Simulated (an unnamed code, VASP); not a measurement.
# Ti7W in VASP and in the unnamed code

File INCAR:

```
PREC     = Accurate       # precision mode
ENCUT    = 520            # plane-wave cutoff, eV
EDIFF    = 1E-7           # SCF threshold, eV
ISMEAR   = 0              # smearing method
SIGMA    = 0.1            # smearing width, eV
LREAL    = F              # projectors in reciprocal space
LASPH    = T              # aspherical terms in the spheres
NELM     = 60             # most SCF steps
ALGO     = Normal         # electronic algorithm
ISIF     = 2              # what is computed and relaxed
LWAVE    = F              # write WAVECAR
LCHARG   = F              # write CHGCAR
GGA      = PE             # functional
NBANDS   = 59             # bands
```

The input KPOINTS:

```
Automatic mesh
0
Gamma
  4 4 4
```

File POSCAR:

```
Ti7W
1.0
    0.0000000000      4.0778041400      4.0778041400
    4.0778041400      0.0000000000      4.0778041400
    4.0778041400      4.0778041400      0.0000000000
Ti W
7 1
Direct
    0.0000000000      0.0000000000      0.0000000000
    0.2490113200      0.7509886800      0.7509886800
    0.7509886800      0.2490113200      0.2490113200
    0.7509886800      0.2490113200      0.7509886800
    0.2490113200      0.7509886800      0.2490113200
    0.7509886800      0.7509886800      0.2490113200
    0.2490113200      0.2490113200      0.7509886800
    0.5000000000      0.5000000000      0.5000000000
```

Input for the unnamed code:

```yaml
crystal:
  lattice:
    - [0.0, 4.07780414, 4.07780414]
    - [4.07780414, 0.0, 4.07780414]
    - [4.07780414, 4.07780414, 0.0]
  atoms:
    - { symbol: Ti, position: [0.0, 0.0, 0.0] }
    - { symbol: Ti, position: [0.24901132, 0.75098868, 0.75098868] }
    - { symbol: Ti, position: [0.75098868, 0.24901132, 0.24901132] }
    - { symbol: Ti, position: [0.75098868, 0.24901132, 0.75098868] }
    - { symbol: Ti, position: [0.24901132, 0.75098868, 0.24901132] }
    - { symbol: Ti, position: [0.75098868, 0.75098868, 0.24901132] }
    - { symbol: Ti, position: [0.24901132, 0.24901132, 0.75098868] }
    - { symbol: W, position: [0.5, 0.5, 0.5] }
basis:
  ecutwfc: 420
kpoints:
  mp_grid: { grid: [4, 4, 4] }
hamiltonian:
  xc: pbe
scf:
  occupations: { method: gaussian, width: 0.1 }
  lower_state_search: "off"
output:
  forces: true
  stress: true
  eigenvalues: true
```

Alike in both runs: task single point; functional PBE; k mesh 4 × 4 × 4; occupations gaussian, width 0.1 eV; no spin polarisation.

|  | VASP | unnamed code |
| --- | --- | --- |
| version | VASP 6.6.1 | unnamed code |
| potentials or method | VASP PAW PBE potentials, release 64 (Ti_sv, W_sv) | scalar-relativistic, plane waves, PAW |
| plane-wave cutoff (eV) | 520 | 420 |
| valence electrons in the cell | 98 | 98 |

The unnamed code gave:

| Quantity | Value |
| --- | --- |
| gap on the k mesh at the Fermi level (eV) | none |
| rms of the force components (eV/Å) | 2.194 |

Question: Estimate VASP's values.

Answer: gap on the k mesh at the Fermi level (eV): none; rms of the force components (eV/Å): 2.348.

Atom by atom the forces differ by 0.154 eV/Å (rms over components). A gap of «none» marks a metal or a gap that the smearing closes.

Neither program's run includes spin-orbit coupling.

How long it took:

|  | VASP | unnamed code |
| --- | --- | --- |
| wall time | not given | 1.4 s |
| run on | 1 core | 1 thread |
| processor | Intel Xeon 6975P-C (Granite Rapids) | AMD EPYC 9R05 (Zen 5) |
| launch command | `mpirun -np 1 vasp_std > vasp.out` | `dft run input.yaml --threads 1 --pin off --max-ram 2560MiB --backend cpu --events-out ev --progress --plain --runs-dir out` |

Each time is that of a single run on a host shared with other jobs, which can slow it. A time includes anything else that the run computed. The unnamed code was a development build.
